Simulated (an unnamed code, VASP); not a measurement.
**Eu in VASP and in the unnamed code**

```
CELL_PARAMETERS angstrom
-2.30300 2.30300 2.30300
2.30300 -2.30300 2.30300
2.30300 2.30300 -2.30300
ATOMIC_POSITIONS crystal
Eu 0.00000 0.00000 0.00000
```

Alike in both runs: task relaxation of cell and atoms; functional PBEsol; k mesh 10 × 10 × 10; occupations fermi-dirac, width 0.05 eV; collinear spin.

```csv
,VASP,unnamed code
version,VASP 6.6.1,unnamed code
potentials or method,"VASP PAW PBE potentials, release 64 (Eu)","PAW with the unnamed code's default frozen-core files, scalar-relativistic"
plane-wave cutoff (eV),600,420
valence electrons in the cell,17,17
```

|  | VASP | unnamed code | unnamed code less VASP |
| --- | --- | --- | --- |
| net moment per atom (μB) | 7.24 | 7.25 | +0.011 |
| size of the moment on the site where the two differ most (μB) | 6.66 | 6.99 | +0.325 |
| relaxed volume (Å³/atom) | 37.47 | 37.98 | +0.512 |
| relaxed length of the cell vector where the two differ most in proportion (Å) | 3.651 | 3.668 | +0.0165 |

VASP's potentials were made for PBE, not for PBEsol. Site moments also hang on the region over which each program counts them.

Neither program's run includes spin-orbit coupling. Noted on VASP's run: the volume moved by over 15 %.

Cost of the runs:

|  | VASP | unnamed code |
| --- | --- | --- |
| wall time | not given | 29 s |
| run on | 1 core | 1 thread |
| processor | virtual AMD Turin | not recorded |
| launch command | `mpirun -np 1 vasp_std > vasp.out` | `dft run input.yaml --threads 1 --pin off --max-ram 3072MiB --backend cpu --events-out ev --progress --plain --runs-dir out` |

Each run was timed once on a shared host, so it is rough. The unnamed code's time covers its whole relaxation, of 8 steps. The unnamed code was a development build.
